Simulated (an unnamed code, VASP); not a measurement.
**Rh: VASP beside the unnamed code**

```
Rh
1.0
    -1.50327    1.50327    1.50327
     1.50327   -1.50327    1.50327
     1.50327    1.50327   -1.50327
Rh
1
Cartesian
  0.0000 0.0000 0.0000
```

Alike in both runs: functional LDA; k mesh 20 × 20 × 20; occupations gaussian, width 0.1 eV; no spin polarisation.

The unnamed code relaxed the structure, and its values are those at the end. VASP's run is a single point on that final structure, the one shown.

|  | VASP | unnamed code |
| --- | --- | --- |
| version | VASP 6.6.1 | unnamed code |
| potentials or method | VASP PAW LDA potentials, release 64 (Rh_pv), cutoff 500 eV | scalar-relativistic, plane waves, PAW |
| valence electrons in the cell | 15 | 17 |

The unnamed code gave:

| Item | Value |
| --- | --- |
| gap on the k mesh at the Fermi level (eV) | none |
| pressure (GPa) | 0.0 |

Question: What did VASP give for the same quantities?

Answer: gap on the k mesh at the Fermi level (eV): none; pressure (GPa): 0.8.

LDA's correlation is that of Perdew and Zunger in VASP and of Perdew and Wang (1992) in the unnamed code. A gap of «none» marks a metal or a gap that the smearing closes. VASP's potentials hold 15 valence electrons a cell and the unnamed code's 17, so a difference there can come from the potentials and not from the codes.

How long it took:

|  | VASP | unnamed code |
| --- | --- | --- |
| wall time | not given | 7.7 s |
| run on | 1 core | 2 threads |
| processor | AMD EPYC 7R13 | Intel Xeon Platinum 8259CL (Skylake/Cascade Lake) |
| launch command | `mpirun -np 1 vasp_std > vasp.out` | `dft run input.yaml --threads 2 --pin off --max-ram 5120MiB --backend cpu --events-out ev --progress --plain --runs-dir out` |

Each run was timed once on a host shared with other jobs, which can slow it. The unnamed code's time covers its whole relaxation, of 5 steps. The unnamed code was a development build. These times show the scale of the cost.
